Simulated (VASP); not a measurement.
Here is a VASP 6.6.1 calculation.

The input INCAR:

```
PREC = Accurate ; ENCUT = 520
EDIFF = 1E-6 ; ISMEAR = 1
SIGMA = 0.1 ; LREAL = Auto
LASPH = True ; NELM = 80
ALGO = Normal ; ISIF = 2
LWAVE = False ; LCHARG = True
GGA = PE ; LELF = True
LVHAR = True ; NBANDS = 250
LUSENCCL = False
```

KPOINTS

```
regular mesh
0
Gamma
  2 2 2
```

Contents of POSCAR:

```
W32F
1.0
    0.0000000000      6.3684112200      6.3684112200
    6.3684112200      0.0000000000      6.3684112200
    6.3684112200      6.3684112200      0.0000000000
W F
32 1
Direct
   -0.0061370095     -0.0020711602      0.0046042881
    0.1207184137      0.1226864084      0.1313058267
    0.2480793004      0.2486183673      0.2489038388
    0.3813734566      0.3668390623      0.3502542350
   -0.0052515453      0.0050304540      0.5022420647
    0.1220682009      0.1260222483      0.6259954583
    0.2389888855      0.2239719532      0.7783643877
    0.3748774094      0.3734627708      0.8794944777
   -0.0020223254      0.4998274907      0.0028584838
    0.1215212042      0.6267511412      0.1252406562
    0.2454817137      0.7533355392      0.2491360004
    0.3720962605      0.8766337171      0.3761814238
   -0.0049578300      0.5027182431      0.4996082053
    0.0968702363      0.6517415972      0.6357435725
    0.2482385238      0.7504410182      0.7524231452
    0.3722764467      0.8711197045      0.8797009657
    0.4988511091     -0.0009867453      0.0033755672
    0.6264943268      0.1219216965      0.1239997658
    0.7486273005      0.2501101837      0.2521348645
    0.8769344986      0.3760147417      0.3748149134
    0.4982839346     -0.0003953890      0.5026109165
    0.6253326556      0.1228555244      0.6290145786
    0.7490670491      0.2496767161      0.7527442614
    0.8717155360      0.3764120936      0.8764514111
    0.4996370979      0.5002419583     -0.0027271323
    0.6223825477      0.6261789420      0.1257491032
    0.7505446547      0.7542524869      0.2482170113
    0.8712910973      0.8770143458      0.3758562249
    0.5234438991      0.5098865145      0.4928508684
    0.6255795774      0.6275428615      0.6263442894
    0.7434045693      0.7533001300      0.7537845522
    0.8698247190      0.8785228068      0.8803992560
    0.3101337102      0.4376476179      0.5642934911
```

Potentials or basis: VASP PAW PBE potentials, release 64 (W_sv, F).

Command:

```console
$ cat potpaw_PBE.64/W_sv/POTCAR potpaw_PBE.64/F/POTCAR > POTCAR
$ mpirun -np 1 vasp_std > vasp.out
```

**Question.** Predict the band gap on the k mesh.

**Answer.** Zero (an odd number of electrons rules out a gap without spin polarisation).

**Question.** Estimate the pressure.

**Answer.** 6.7 GPa.

**Question.** Predict the largest force.

**Answer.** 0.103 eV/Å.

Forces in eV/Å, atoms in the order of the input:
```
W   -0.006  0.010  0.011
W    0.009  0.006 -0.014
W   -0.012 -0.011 -0.010
W   -0.082 -0.029  0.013
W    0.004  0.002  0.012
W   -0.004  0.004 -0.004
W    0.012  0.028 -0.077
W   -0.003 -0.016 -0.004
W    0.001 -0.001  0.002
W   -0.003  0.004  0.000
W   -0.004  0.007  0.001
W    0.011 -0.007 -0.005
W    0.005  0.000  0.000
W    0.075 -0.065 -0.019
W   -0.006  0.008  0.013
W   -0.009  0.011 -0.012
W    0.002 -0.005 -0.004
W    0.010 -0.009 -0.007
W   -0.004 -0.003 -0.003
W    0.007  0.007  0.012
W   -0.003 -0.003 -0.005
W    0.003 -0.008  0.007
W    0.000  0.009  0.008
W   -0.003  0.006 -0.003
W   -0.012 -0.005  0.007
W    0.003  0.000  0.001
W   -0.004 -0.008 -0.008
W    0.007 -0.008  0.000
W   -0.021  0.069  0.074
W    0.013  0.002  0.007
W    0.014 -0.006  0.005
W   -0.009  0.007 -0.004
F    0.011  0.003  0.005
```

Caveat: the k points lie up to 0.43 Å⁻¹ apart, too coarse for converged energies and pressures of a metal; spin-orbit coupling is left out, which moves the levels of the heavy elements.

Run time: the PBE single point behind this (33 atoms in its input) took 3.3 min of wall time on one NVIDIA H100 GPU, with one MPI rank of AMD EPYC 7R13 (Zen 3). The host and GPU were shared with other jobs.
